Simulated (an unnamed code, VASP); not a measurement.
One calculation of BaSr2O2, two programs

```xyz
5
Lattice="-2.2926 2.2926 5.5616 2.2926 -2.2926 5.5616 2.2926 2.2926 -5.5616" Properties=species:S:1:pos:R:3 pbc="T T T"
Ba    0.0000    0.0000    0.0000
Sr    0.0000    0.0000    4.1278
Sr    0.0000    0.0000    6.9954
O     2.2926    0.0000    2.7808
O     0.0000    2.2926    2.7808
```

Alike in both runs: task relaxation of cell and atoms; functional PBE; k mesh 6 × 6 × 6; occupations gaussian, width 0.1 eV; no spin polarisation.

|  | VASP | unnamed code |
| --- | --- | --- |
| version | VASP 6.6.1 | unnamed code |
| potentials or method | VASP PAW PBE potentials, release 64 (Ba_sv, Sr_sv, O) | scalar-relativistic, plane waves, PAW |
| plane-wave cutoff (eV) | 600 | 420 |
| valence electrons in the cell | 42 | 42 |

```csv
,VASP,unnamed code,unnamed code less VASP
"gap on the k mesh at the Fermi level, each at its own relaxed structure (eV)",0.15,0.14,-0.006
relaxed volume (Å³/atom),28.53,28.23,-0.296
relaxed length of the cell vector where the two differ most in proportion (Å),7.280,7.260,-0.0203
```

Neither program's run includes spin-orbit coupling. Noted on VASP's run: the volume moved by over 15 %.

Run times:

|  | VASP | unnamed code |
| --- | --- | --- |
| wall time | not given | 72 s |
| run on | 1 core | 1 thread |
| processor | Intel Xeon 6975P-C (Granite Rapids) | Arm Neoverse V1 |
| launch command | `mpirun -np 1 vasp_std > vasp.out` | `dft run input.yaml --threads 1 --pin off --max-ram 2560MiB --backend cpu --events-out ev --progress --plain --runs-dir out` |

Each time is that of a single run on a shared host, so it is rough. The unnamed code's time covers its whole relaxation, of 10 steps. The unnamed code was a development build.
